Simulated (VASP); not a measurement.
A run of VASP 6.6.1 is set up as follows.

Contents of INCAR:

```
  PREC = Accurate
  ENCUT = 500
  EDIFF = 1E-7
  ISMEAR = -1
  SIGMA = 0.05
  LREAL = F
  LASPH = T
  NELM = 120
  ALGO = Normal
  ISIF = 3
  LWAVE = F
  LCHARG = F
  GGA = PS
  IBRION = 2
  NSW = 50
  EDIFFG = -0.02
  GGA_COMPAT = F
  NELMIN = 4
```

Contents of KPOINTS:

```
Automatic mesh
0
Gamma
  9 9 9
```

File POSCAR:

```
Au
1.0
    0.0000000000      2.0350000000      2.0350000000
    2.0350000000      0.0000000000      2.0350000000
    2.0350000000      2.0350000000      0.0000000000
Au
1
Direct
    0.0000000000      0.0000000000      0.0000000000
```

Potentials or basis: VASP PAW PBE potentials, release 64 (Au).

Command:

```bash
$ cat potpaw_PBE.64/Au/POTCAR > POTCAR
$ mpirun -np 1 vasp_std > vasp.out
```

(1) What does it give for the space group after relaxing (to 0.1 Å)?

(2) Predict the relaxed cell.

(3) Estimate the band gap on the k mesh.

(4) What does it give for the relaxed volume?

Answers

(1) Fm-3m (No. 225).

(2) a = 2.885 Å, b = 2.885 Å, c = 2.885 Å, α = 60.00°, β = 60.00°, γ = 60.00°.

(3) zero (an odd number of electrons rules out a gap without spin polarisation).

(4) 16.98 Å³/atom.

Caveat: the PAW data sets were made with another functional, which shifts forces and pressure a little; spin-orbit coupling is left out, which moves the levels of the heavy elements.

The PBEsol cell relaxation behind this took 22 s of wall time on one MPI rank of Intel Xeon 8259CL. The host was shared with other jobs, which can slow a run.
